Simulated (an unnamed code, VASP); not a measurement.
**SnAs2 in VASP and in the unnamed code**

```
CELL_PARAMETERS angstrom
0.00000 3.37981 3.37981
3.37981 0.00000 3.37981
3.37981 3.37981 0.00000
ATOMIC_POSITIONS crystal
Sn 0.00000 0.00000 0.00000
As 0.50000 0.50000 0.50000
As 0.75000 0.75000 0.75000
```

Alike in both runs: task relaxation of cell and atoms; functional PBE; k mesh 12 × 12 × 12; occupations gaussian, width 0.1 eV; no spin polarisation.

|  | VASP | unnamed code |
| --- | --- | --- |
| version | VASP 6.6.1 | unnamed code |
| potentials or method | VASP PAW PBE potentials, release 64 (Sn_d, As) | scalar-relativistic, plane waves, PAW |
| plane-wave cutoff (eV) | 600 | 420 |
| valence electrons in the cell | 24 | 44 |

```tsv
	VASP	unnamed code	unnamed code less VASP
gap on the k mesh at the Fermi level, each at its own relaxed structure (eV)	none	none	-
relaxed volume (Å³/atom)	25.52	25.50	-0.021
relaxed length of the cell vector where the two differ most in proportion (Å)	4.766	4.765	-0.0013
```

A gap of «none» marks a metal or a gap that the smearing closes. VASP's potentials hold 24 valence electrons a cell and the unnamed code's 44, so a difference there can come from the potentials and not from the codes.

How long it took:

|  | VASP | unnamed code |
| --- | --- | --- |
| wall time | not given | 67 s |
| run on | 1 core | 1 thread |
| processor | Intel Xeon 6975P-C (Granite Rapids) | Arm Neoverse V1 |
| launch command | `mpirun -np 1 vasp_std > vasp.out` | `dft run input.yaml --threads 1 --pin off --max-ram 2560MiB --backend cpu --events-out ev --progress --plain --runs-dir out` |

Each time is that of a single run on a host shared with other jobs, which can slow it. The unnamed code's time covers its whole relaxation, of 4 steps. The unnamed code was a development build. These times show the scale of the cost.
